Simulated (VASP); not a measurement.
# Si2PtN4 (P-42m) in VASP: further runs

Runs on Si2PtN4. Level: PBE. Tasks: relaxation of cell and atoms.

Everything below comes from runs of VASP 6.6.1. Logs are shortened: lines on timing, memory, paths and dates and some standing lists are left out, and cuts for length are marked.

**1. The cell of the first run**

The structure is tetragonal, space group P-42m (No. 111). Conventional cell: a = 4.661 Å, b = 4.661 Å, c = 4.721 Å, α = 90.00°, β = 90.00°, γ = 90.00°. Si (site symmetry 222) has 4 N at 1.99 Å and 2 Pt at 2.33 Å within 2.6 Å. Pt (site symmetry -42m) has 4 N at 1.92 Å and 4 Si at 2.33 Å within 2.5 Å. N (site symmetry m) has 1 Pt at 1.92 Å and 2 Si at 1.99 Å within 2.5 Å.

The cell was generated, and may not be a known phase.

**2. Relaxation of cell and atoms, PBE**

INCAR

```
ALGO = Normal
EDIFF = 1E-7
EDIFFG = -0.08
ENCUT = 600
GGA = PE
GGA_COMPAT = False
IBRION = 2
ISIF = 3
ISMEAR = 0
LASPH = True
LCHARG = False
LREAL = False
LWAVE = False
NELM = 120
NELMIN = 4
NSW = 36
PREC = Accurate
SIGMA = 0.15
```

KPOINTS

```
k-points
0
Gamma
  3 3 3
```

POSCAR

```
Si2PtN4
1.0
    4.6612176500      0.0000000000      0.0000000000
    0.0000000000      4.6612176500      0.0000000000
    0.0000000000      0.0000000000      4.7214156800
Si Pt N
2 1 4
Direct
    0.0000000000      0.5000000000      0.0000000000
    0.5000000000      0.0000000000      0.0000000000
    0.0000000000      0.0000000000      0.0000000000
    0.2381529300      0.7618470700      0.2351903800
    0.7618470700      0.7618470700      0.7648096200
    0.2381529300      0.2381529300      0.7648096200
    0.7618470700      0.2381529300      0.2351903800
```

Potentials or basis: VASP PAW PBE potentials, release 64 (Si, Pt, N).

The run is started by

```
$ cat potpaw_PBE.64/Si/POTCAR potpaw_PBE.64/Pt/POTCAR potpaw_PBE.64/N/POTCAR > POTCAR
$ mpirun -np 1 vasp_std > vasp.out
```

OUTCAR:

```text
EDIFF = 1E-7
   EDIFFG = -0.08
   ENCUT = 600
   GGA = PE
   IBRION = 2
   ISIF = 3
   ISMEAR = 0
   LASPH = True
   LREAL = False
   NELM = 120
   NELMIN = 4
   NSW = 36
   PREC = Accurate

 ion  position               nearest neighbor table
   1  0.000  0.500  0.000-   4 1.99   5 1.99   6 1.99   7 1.99   3 2.33   3 2.33
   2  0.500  0.000  0.000-   4 1.99   5 1.99   6 1.99   7 1.99   3 2.33   3 2.33
   3  0.000  0.000  0.000-   4 1.92   5 1.92   6 1.92   7 1.92   1 2.33   2 2.33   1 2.33   2 2.33

   4  0.238  0.762  0.235-   3 1.92   2 1.99   1 1.99
   5  0.762  0.762  0.765-   3 1.92   2 1.99   1 1.99
   6  0.238  0.238  0.765-   3 1.92   2 1.99   1 1.99
   7  0.762  0.238  0.235-   3 1.92   2 1.99   1 1.99

  LATTYP: Found a simple tetragonal cell.
 ALAT       =     4.6612176500
 C/A-ratio  =     1.0129146576

  Lattice vectors:

 A1 = (   4.6612176500,   0.0000000000,   0.0000000000)
 A2 = (   0.0000000000,   4.6612176500,   0.0000000000)
 A3 = (   0.0000000000,   0.0000000000,   4.7214156800)

Analysis of symmetry for initial positions (statically):
=====================================================================
 Subroutine PRICEL returns:
 Original cell was already a primitive cell.

 Routine SETGRP: Setting up the symmetry group for a
 simple tetragonal supercell.

 Subroutine GETGRP returns: Found  8 space group operations
 (whereof  8 operations were pure point group operations)
 out of a pool of 16 trial point group operations.

The static configuration has the point symmetry D_2d.

Analysis of symmetry for dynamics (positions and initial velocities):
=====================================================================
 Subroutine PRICEL returns:
 Original cell was already a primitive cell.

 Routine SETGRP: Setting up the symmetry group for a
 simple tetragonal supercell.

 Subroutine GETGRP returns: Found  8 space group operations
 (whereof  8 operations were pure point group operations)
 out of a pool of 16 trial point group operations.

The dynamic configuration has the point symmetry D_2d.

 Subroutine INISYM returns: Found  8 space group operations
 (whereof  8 operations are pure point group operations),
 and found     1 'primitive' translations

----------------------------------------------------------------------------------------

                                     Primitive cell

  volume of cell :     102.5820

  direct lattice vectors                    reciprocal lattice vectors
     4.661217650  0.000000000  0.000000000     0.214536217  0.000000000  0.000000000
     0.000000000  4.661217650  0.000000000     0.000000000  0.214536217  0.000000000
     0.000000000  0.000000000  4.721415680     0.000000000  0.000000000  0.211800881

  length of vectors
     4.661217650  4.661217650  4.721415680     0.214536217  0.214536217  0.211800881

  position of ions in fractional coordinates (direct lattice)
     0.000000000  0.500000000  0.000000000
     0.500000000  0.000000000  0.000000000
     0.000000000  0.000000000  0.000000000
     0.238152930  0.761847070  0.235190380
     0.761847070  0.761847070  0.764809620
     0.238152930  0.238152930  0.764809620
     0.761847070  0.238152930  0.235190380

  ion indices of the primitive-cell ions
   primitive index   ion index
                 1           1
                 2           2
                 3           3
                 4           4
                 5           5
                 6           6
                 7           7

----------------------------------------------------------------------------------------

 KPOINTS: k-points

Automatic generation of k-mesh.
 Grid dimensions read from file:
 generate k-points for:    3    3    3

 Generating k-lattice:

  Cartesian coordinates                     Fractional coordinates (reciprocal lattice)
     0.071512072  0.000000000  0.000000000     0.333333333  0.000000000  0.000000000
     0.000000000  0.071512072  0.000000000     0.000000000  0.333333333  0.000000000
     0.000000000  0.000000000  0.070600294     0.000000000  0.000000000  0.333333333

  Length of vectors
     0.071512072  0.071512072  0.070600294

  Shift w.r.t. Gamma in fractional coordinates (k-lattice)
     0.000000000  0.000000000  0.000000000

 Subroutine IBZKPT returns following result:
 ===========================================

 Found      6 irreducible k-points:

 Following reciprocal coordinates:
            Coordinates               Weight
  0.000000  0.000000  0.000000      1.000000
  0.333333  0.000000  0.000000      4.000000
  0.333333  0.333333  0.000000      4.000000
  0.000000  0.000000  0.333333      2.000000
  0.333333  0.000000  0.333333      8.000000
  0.333333  0.333333  0.333333      8.000000
   k-points           NKPTS =      6   k-points in BZ     NKDIM =      6   number of bands    NBANDS=     23
   number of dos      NEDOS =    301   number of ions     NIONS =      7
   total plane-waves  NPLWV =  64000
   dimension x,y,z NGX =    40 NGY =   40 NGZ =   40
   dimension x,y,z NGXF=    80 NGYF=   80 NGZF=   80
   ions per type =               2   1   4
   NGX,Y,Z   is equivalent  to a cutoff of  14.27, 14.27, 14.08 a.u.
   NGXF,Y,Z  is equivalent  to a cutoff of  28.53, 28.53, 28.17 a.u.
 SYSTEM =  unknown system
   PREC   = accura    normal or accurate (medium, high low for compatibility)
   ISTART =      0    job   : 0-new  1-cont  2-samecut
   ICHARG =      2    charge: 1-file 2-atom 10-const
   ISPIN  =      1    spin polarized calculation?
   LNONCOLLINEAR =      F non collinear calculations
   LSORBIT =      F    spin-orbit coupling
   LASPH  =      T    aspherical Exc in radial PAW
   ENCUT  =  600.0 eV  44.10 Ry    6.64 a.u.   9.31  9.31  9.43*2*pi/ulx,y,z
   NELM   =    120;   NELMIN=  4; NELMDL= -5     # of ELM steps
   EDIFF  = 0.1E-06   stopping-criterion for ELM
   LREAL  =      F    real-space projection
   EDIFFG = -.8E-01   stopping-criterion for IOM
   NSW    =     36    number of steps for IOM
   IBRION =      2    ionic relax: 0-MD 1-quasi-New 2-CG
   NFREE  =      1    steps in history (QN), initial steepest desc. (CG)
   ISIF   =      3    stress and relaxation
   ISYM   =      2    0-nonsym 1-usesym 2-fastsym
   POTIM  = 0.5000    time-step for ionic-motion
   TEBEG  =    0.0;   TEEND  =   0.0 temperature during run
   PSTRESS=    0.0 pullay stress
   NELECT =      38.0000    total number of electrons
   NUPDOWN=      -1.0000    fix difference up-down
   EMIN   =  10.00;   EMAX   =-10.00  energy-range for DOS
   EFERMI =   0.00;   METHOD = LEGACY
   ISMEAR =     0;   SIGMA  =   0.15  broadening in eV -4-tet -1-fermi 0-gaus
   EFERMI_NEDOS =   21; number of points for ismear=-14 and -15
   IALGO  =     38    algorithm
   IMIX   =      4    mixing-type and parameters
     AMIX     =   0.40;   BMIX     =  1.00
     AMIX_MAG =   1.60;   BMIX_MAG =  1.00
  volume/ion in A,a.u.               =      14.65        98.89
  Fermi-wavevector in a.u.,A,eV,Ry     =   1.175743  2.221832 18.808304  1.382371
  Thomas-Fermi vector in A             =   2.312118
   LORBIT       =      0    0 simple, 1 ext, 2 COOP (PROOUT), +10 PAW based schemes
   GGA     = PE    functional components
   LHFCALC =     F    Hartree Fock is set to
   AEXX    =    0.0000 exact exchange contribution
   IVDW    =     0    specifies the selected vdW correction
   LEPSILON=     F    determine dielectric tensor
   LRPA    =     F    only Hartree local field effects (RPA)
 conjugate gradient relaxation of ions
 non-spin polarized calculation
 Gauss-broadening in eV      SIGMA  =   0.15
  energy-cutoff  :      600.00
  volume of cell :      102.58
 maximum number of plane-waves:      3439
 NGX is ok and might be reduce to    40
   NGX = 19   NGY = 19   NGZ = 19

--------------------------------------- Ionic step        1  -------------------------------------------

 number of electron      38.0000004 magnetization

 Free energy of the ion-electron system (eV)
  ---------------------------------------------------
  ext. energy  EPLUGINS =         0.00000000
  ---------------------------------------------------
  free energy    TOTEN  =       -40.27912515 eV

  energy without entropy =      -40.19241571  energy(sigma->0) =      -40.23577043

------------------------ aborting loop because EDIFF is reached ----------------------------------------

  FORCE on cell =-STRESS in cart. coord.  units (eV):
  Direction    XX          YY          ZZ          XY          YZ          ZX
  --------------------------------------------------------------------------------------
  -------------------------------------------------------------------------------------
  Total       12.5190955     12.5190955     -3.3890606      0.0000000     -0.0000000      0.0000000
  in kB      195.5296091    195.5296091    -52.9320744      0.0000000     -0.0000000      0.0000000
  external PRESSURE =     112.7090479 kB  Pullay stress =       0.0000000 kB
[... 69 lines left out ...]
--------------------------------------- Ionic step        3  -------------------------------------------

 number of electron      37.9999996 magnetization

 E-fermi :   3.6808     XC(G=0):  -9.3435

 val. band max:        3.6784462408   @ k =   0.3333   0.3333   0.0000
 cond. band min:       3.6978902097   @ k =   0.3333   0.0000   0.3333
 fundamental gap:      0.0194439689
 Fermi energy:         3.6807734848

 k-point     1 :       0.0000    0.0000    0.0000
  band No.  band energies     occupation
      1     -12.8270      2.00000
      2     -10.8217      2.00000
      3     -10.8217      2.00000
      4     -10.7589      2.00000
      5      -6.5964      2.00000
      6      -2.8769      2.00000
[... 179 lines left out ...]
  FREE ENERGIE OF THE ION-ELECTRON SYSTEM (eV)
  ---------------------------------------------------
  free  energy   TOTEN  =       -41.6695952392 eV

  energy  without entropy=      -41.5656562348  energy(sigma->0) =      -41.61762574

 E-fermi :   5.2428     XC(G=0): -10.0398

 val. band max:        5.1417676092   @ k =   0.3333   0.3333   0.3333
 cond. band min:       5.2911705558   @ k =   0.3333   0.3333   0.3333
 fundamental gap:      0.1494029466
 Fermi energy:         5.2427685502

 k-point     1 :       0.0000    0.0000    0.0000
  band No.  band energies     occupation
      1     -12.7105      2.00000
      2     -10.0000      2.00000
      3     -10.0000      2.00000
      4      -9.6590      2.00000
      5      -6.4898      2.00000
      6      -1.3983      2.00000
[... 145 lines left out ...]
     22       7.1578      0.00000
     23       7.9726      0.00000

[... ionic steps 4 to 19 ...]

--------------------------------------- Ionic step       20  -------------------------------------------

 number of electron      38.0000002 magnetization

------------------------ aborting loop because EDIFF is reached ----------------------------------------
[... 77 lines left out ...]
--------------------------------------- Ionic step       22  -------------------------------------------

 number of electron      37.9999999 magnetization

 Free energy of the ion-electron system (eV)
  ---------------------------------------------------
  ext. energy  EPLUGINS =         0.00000000
  ---------------------------------------------------
  free energy    TOTEN  =       -44.96891414 eV

  energy without entropy =      -44.91271329  energy(sigma->0) =      -44.94081371

 E-fermi :   4.4761     XC(G=0):  -9.5284

 val. band max:        4.4022071828   @ k =   0.0000   0.0000   0.0000
 cond. band min:       4.5147537409   @ k =   0.3333   0.3333   0.3333
 fundamental gap:      0.1125465580
 Fermi energy:         4.4760947120

 k-point     1 :       0.0000    0.0000    0.0000
  band No.  band energies     occupation
      1     -13.4352      2.00000
      2     -10.7279      2.00000
      3     -10.7279      2.00000
      4     -10.4202      2.00000
      5      -7.2150      2.00000
      6      -2.1808      2.00000
[... 179 lines left out ...]
  FREE ENERGIE OF THE ION-ELECTRON SYSTEM (eV)
  ---------------------------------------------------
  free  energy   TOTEN  =       -44.9689141379 eV

  energy  without entropy=      -44.9127132893  energy(sigma->0) =      -44.94081371

 reached required accuracy - stopping structural energy minimisation
```

Run time: 7.6 min. Hardware: 1 thread of Intel Xeon (Emerald Rapids), shared host; peak memory 0.26 GiB.

What came out:

- Free energy: -44.9689 eV
- Relaxed volume: 14.78 Å³/atom
- Relaxed cell: a = 5.025 Å, b = 5.025 Å, c = 4.096 Å, α = 90.00°, β = 90.00°, γ = 90.00°
- Space group after relaxing (to 0.1 Å): P-42m (No. 111)
- Energy gained by relaxing: 670.0 meV/atom
- Ionic steps: 22
- Pressure after relaxing: -0.2 GPa
- Largest force after relaxing: 0.047 eV/Å
- Band gap on the k mesh: zero (bands 19 and 20 overlap by 0.59 eV)

Forces in eV/Å, atoms in the order of the input:
```
Si   0.000  0.000  0.000
Si   0.000  0.000  0.000
Pt   0.000  0.000  0.000
N    0.005 -0.005 -0.046
N   -0.005 -0.005  0.046
N    0.005  0.005  0.046
N   -0.005  0.005 -0.046
```

Step by step:
| step | energy change (eV) | largest force (eV/Å) | pressure (GPa) | volume (Å³) |
| --- | --- | --- | --- | --- |
| 1 | 0.0000 | 3.6286 | 11.27 | 102.58 |
| 2 | -0.9054 | 2.9006 | -18.39 | 118.22 |
| 3 | -1.3905 | 2.3989 | -10.70 | 112.04 |
| 4 | -3.1452 | 2.2083 | -11.54 | 104.31 |
| 5 | -3.8318 | 2.1477 | -11.35 | 95.62 |
| 6 | -2.8208 | 2.2132 | 42.28 | 79.06 |
| 7 | -4.2885 | 1.1253 | 2.32 | 88.92 |
| 8 | -4.2897 | 1.0759 | 3.02 | 88.66 |
| 9 | -4.5071 | 0.4698 | 2.87 | 90.77 |
| 10 | -4.5836 | 0.4079 | 3.48 | 92.93 |
| 11 | -4.5368 | 0.7264 | -6.37 | 98.68 |
| 12 | -4.6146 | 0.3723 | -0.67 | 95.12 |
| 13 | -4.6417 | 0.2299 | -0.37 | 95.75 |
| 14 | -4.6593 | 0.0796 | 0.12 | 96.82 |
| 15 | -4.6633 | 0.1319 | 1.54 | 97.12 |
| 16 | -4.6634 | 0.1018 | 1.33 | 97.08 |
| 17 | -4.6662 | 0.1006 | 1.18 | 97.48 |
| 18 | -4.6728 | 0.1084 | 0.75 | 98.68 |
| 19 | -4.6790 | 0.1590 | -0.03 | 101.10 |
| 20 | -4.6792 | 0.1734 | -0.20 | 101.65 |
| 21 | -4.6828 | 0.1376 | -0.20 | 102.09 |
| 22 | -4.6898 | 0.0466 | -0.18 | 103.43 |

Final structure:
```
Si Pt N
1.0
     5.02474    0.00000    0.00000
     0.00000    5.02474    0.00000
     0.00000    0.00000    4.09646
Si Pt N
2 1 4
Cartesian
  0.0000 2.5124 0.0000
  2.5124 0.0000 0.0000
  0.0000 0.0000 0.0000
  1.3433 3.6815 0.5321
  3.6815 3.6815 3.5644
  1.3433 1.3433 3.5644
  3.6815 1.3433 0.5321
```

Caveat: the k points lie up to 0.51 Å⁻¹ apart in the final cell, too coarse for converged energies and pressures of a metal; spin-orbit coupling is left out, which moves the levels of the heavy elements; the relaxation stopped at a loose force limit of 0.08 eV/Å, so its end isn't a converged minimum.

(Continued in part 2 of 2.)

The gap in the log of VASP goes by the Fermi energy; the results here count the filled bands.